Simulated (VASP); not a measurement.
A run of VASP 6.6.1 is set up as follows.

Contents of INCAR:

```
PREC     = Accurate       # precision mode
ENCUT    = 500            # plane-wave cutoff, eV
EDIFF    = 1E-6           # SCF threshold, eV
ISMEAR   = 0              # smearing method
SIGMA    = 0.0396         # smearing width, eV
LREAL    = False          # projectors in reciprocal space
LASPH    = True           # aspherical terms in the spheres
NELM     = 120            # most SCF steps
ALGO     = Normal         # electronic algorithm
ISIF     = 2              # what is computed and relaxed
LWAVE    = False          # write WAVECAR
LCHARG   = False          # write CHGCAR
NBANDS   = 35             # bands
GGA_COMPAT= False
```

Contents of KPOINTS:

```
Automatic mesh
0
Gamma
  5 5 2
  0 0.5 0.5
```

File POSCAR:

```
AlCdGaS4
1.0
    3.8211003700     -0.0007879100     -0.0316213600
   -1.9112328100      3.3245997200      0.0019920300
   -0.1027798100     -0.0518639400     12.2904044500
S Ga Al Cd
4 1 1 1
Direct
    0.0036370000      0.0063610000      0.3374840000
    0.3381570000      0.6568520000      0.1053880000
    0.6673180000      0.3185680000      0.9217900000
    0.3357160000      0.6783140000      0.6094200000
    0.3443760000      0.6652910000      0.2823030000
    0.3378580000      0.6718490000      0.8030920000
    0.0084630000      0.0010380000      0.5402420000
```

Potentials or basis: VASP PAW LDA potentials, release 64 (S, Ga_d, Al, Cd).

Launch:

```console
$ cat potpaw_LDA.64/S/POTCAR potpaw_LDA.64/Ga_d/POTCAR potpaw_LDA.64/Al/POTCAR potpaw_LDA.64/Cd/POTCAR > POTCAR
$ mpirun -np 1 vasp_std > vasp.out
```

**Question.** Predict the band gap on the k mesh.

**Answer.** 0.11 eV (least direct gap 0.17 eV).

**Question.** Estimate the pressure.

**Answer.** -0.8 GPa.

Forces in eV/Å, atoms in the order of the input:
```
S    0.246 -0.168  1.353
S    0.017  0.015  0.581
S   -0.002  0.056 -3.070
S    0.646 -0.402  1.751
Ga  -0.304  0.163 -2.507
Al   0.026 -0.038  2.927
Cd  -0.628  0.374 -1.035
```

Caveat: the stress differs along the axes, from -6 to 2 GPa; semilocal functionals underestimate gaps, and a narrow one can read as zero; a shifted mesh leaves out Γ, where band edges can lie; forces of over 1 eV/Å act on the atoms, so gaps and moduli don't describe the material at rest. A k mesh can miss the band edges.

Time and hardware: the LDA single point behind this (7 atoms in its input) took 1.9 min of wall time on one MPI rank of Intel Xeon (Emerald Rapids). The host was shared with other jobs.
